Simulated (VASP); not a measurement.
Runs of VASP 6.6.1 on TePb. The structure is that of space group Fm-3m (No. 225), or close to it. The cells are those of the table. 

```csv
cell,gap on the mesh (eV),pressure (GPa)
"a = 4.494, b = 4.494, c = 4.417 Å, angles 60.6, 60.6, 58.9°, 2 atoms",0.50,6.0
"a = 4.608, b = 4.608, c = 4.645 Å, angles 59.7, 59.7, 60.5°, 2 atoms",0.79,0.6
"a = 4.531, b = 4.531, c = 4.493 Å, angles 60.3, 60.3, 59.4°, 2 atoms",(c),(a)
"a = 4.569 Å, angles 60.0°, 2 atoms",0.74,(b)
"a = 4.457, b = 4.457, c = 4.341 Å, angles 60.9, 60.9, 58.3°, 2 atoms",0.30,8.7
```

Alike in all rows: task single point; level PBE; potentials or basis VASP PAW PBE potentials, release 64 (Te, Pb_d); no spin polarisation; k mesh 6 × 6 × 6; cutoff (eV) 500; smearing fermi-dirac 0.05 eV.

Q: Fill in the values left out.

A: (a) 3.9; (b) 2.1; (c) 0.64.

Caveats: spin-orbit coupling is left out, which moves the levels of the heavy elements; the stress differs along the axes, from 3 to 8 GPa (at least some runs); the cell stands under pressure (at least some runs); the stress differs along the axes, from 3 to 12 GPa (at least some runs).

A k mesh can miss the band edges, and the runs leave out spin-orbit coupling on Pb, Te.

Timing: 5 timed runs behind this (PBE single point; inputs of 2 atoms) took 13 to 22 s of wall time each (median 19 s), on one MPI rank of Intel Xeon 6975P-C (Granite Rapids). Launch command: `mpirun -np 1 vasp_std > vasp.out`. The hosts were shared, so the times are rough.
